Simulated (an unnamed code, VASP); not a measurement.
# TaC in VASP and in the unnamed code

Contents of INCAR:

```
SYSTEM = TaC
PREC = Accurate
ENCUT = 520
EDIFF = 1E-6
ISMEAR = 0
SIGMA = 0.1
LREAL = .False.
LASPH = .True.
NELM = 120
ALGO = Normal
ISIF = 2
LWAVE = .False.
LCHARG = .False.
LDIPOL = .True.
IDIPOL = 3
DIPOL = 0.5 0.5 0.500
GGA = PE
NBANDS = 100
GGA_COMPAT = .False.
NELMDL = -8
```

KPOINTS

```
regular mesh
0
Gamma
  11 5 1
  0 0 0
```

POSCAR

```
TaC
1.0
    3.1644852845      0.0000000000      0.0000000000
    0.0000000000      7.7513742456      0.0000000000
    0.0000000000      0.0000000000     24.1350821543
Ta C
11 11
Direct
    0.5000000000      0.6666666667      0.3107509621
    0.0000000000      0.3333333333      0.3486007697
    0.5000000000      0.0000000000      0.3864505773
    0.0000000000      0.6666666667      0.4243003848
    0.5000000000      0.3333333333      0.4621501924
    0.0000000000      0.0000000000      0.5000000000
    0.5000000000      0.6666666667      0.5378498076
    0.0000000000      0.3333333333      0.5756996152
    0.5000000000      0.0000000000      0.6135494227
    0.0000000000      0.6666666667      0.6513992303
    0.5000000000      0.3333333333      0.6892490379
    0.5000000000      0.1666666667      0.3107509621
    0.0000000000      0.8333333333      0.3486007697
    0.5000000000      0.5000000000      0.3864505773
    0.0000000000      0.1666666667      0.4243003848
    0.5000000000      0.8333333333      0.4621501924
    0.0000000000      0.5000000000      0.5000000000
    0.5000000000      0.1666666667      0.5378498076
    0.0000000000      0.8333333333      0.5756996152
    0.5000000000      0.5000000000      0.6135494227
    0.0000000000      0.1666666667      0.6513992303
    0.5000000000      0.8333333333      0.6892490379
```

Input for the unnamed code:

```yaml
crystal:
  lattice:
    - [3.1644852845, 0.0, 0.0]
    - [0.0, 7.7513742456, 0.0]
    - [0.0, 0.0, 24.1350821543]
  atoms:
    - { symbol: Ta, position: [0.5, 0.6666666667, 0.3107509621] }
    - { symbol: C, position: [0.5, 0.1666666667, 0.3107509621] }
    - { symbol: Ta, position: [0.0, 0.3333333333, 0.3486007697] }
    - { symbol: C, position: [0.0, 0.8333333333, 0.3486007697] }
    - { symbol: Ta, position: [0.5, 0.0, 0.3864505773] }
    - { symbol: C, position: [0.5, 0.5, 0.3864505773] }
    - { symbol: Ta, position: [0.0, 0.6666666667, 0.4243003848] }
    - { symbol: C, position: [0.0, 0.1666666667, 0.4243003848] }
    - { symbol: Ta, position: [0.5, 0.3333333333, 0.4621501924] }
    - { symbol: C, position: [0.5, 0.8333333333, 0.4621501924] }
    - { symbol: Ta, position: [0.0, 0.0, 0.5] }
    - { symbol: C, position: [0.0, 0.5, 0.5] }
    - { symbol: Ta, position: [0.5, 0.6666666667, 0.5378498076] }
    - { symbol: C, position: [0.5, 0.1666666667, 0.5378498076] }
    - { symbol: Ta, position: [0.0, 0.3333333333, 0.5756996152] }
    - { symbol: C, position: [0.0, 0.8333333333, 0.5756996152] }
    - { symbol: Ta, position: [0.5, 0.0, 0.6135494227] }
    - { symbol: C, position: [0.5, 0.5, 0.6135494227] }
    - { symbol: Ta, position: [0.0, 0.6666666667, 0.6513992303] }
    - { symbol: C, position: [0.0, 0.1666666667, 0.6513992303] }
    - { symbol: Ta, position: [0.5, 0.3333333333, 0.6892490379] }
    - { symbol: C, position: [0.5, 0.8333333333, 0.6892490379] }
basis:
  ecutwfc: 420
kpoints:
  mp_grid: { grid: [11, 5, 1] }
hamiltonian:
  xc: pbe
scf:
  occupations: { method: gaussian, width: 0.1 }
output:
  forces: true
  eigenvalues: true
  write_density: true
  write_potential: true
  elf: true
  volumetric_format: npy
efield:
  axis: 3
  dipole_correction: true
  ramp_width: 0.04
```

Alike in both runs: task single point; functional PBE; k mesh 11 × 5 × 1; occupations gaussian, width 0.1 eV; no spin polarisation.

|  | VASP | unnamed code |
| --- | --- | --- |
| version | VASP 6.6.1 | unnamed code |
| potentials or method | VASP PAW PBE potentials, release 64 (Ta_pv, C) | scalar-relativistic, plane waves, PAW |
| plane-wave cutoff (eV) | 520 | 420 |
| valence electrons in the cell | 165 | 187 |

```tsv
	VASP	unnamed code	unnamed code less VASP
gap on the k mesh at the Fermi level (eV)	none	none	-
rms of the force components (eV/Å)	1.126	1.130	+0.0042
```

A gap of «none» marks a metal or a gap that the smearing closes. The functional is the same, so the differences come from potentials, cutoffs and numerics. VASP's potentials hold 165 valence electrons a cell and the unnamed code's 187, so a difference there can come from the potentials and not from the codes. The unnamed code's warnings: xc potential rough in thin density.

Neither program's run includes spin-orbit coupling.

Run times:

- unnamed code: 28 s of wall time on 8 threads of an Arm Neoverse V2, started by `dft run input.yaml --threads 8 --pin off --max-ram 15360MiB --backend cpu --events-out ev --progress --plain --runs-dir out`.

Each run was timed once on a shared host, so it is rough. A time includes anything else that the run computed. The unnamed code was a development build.
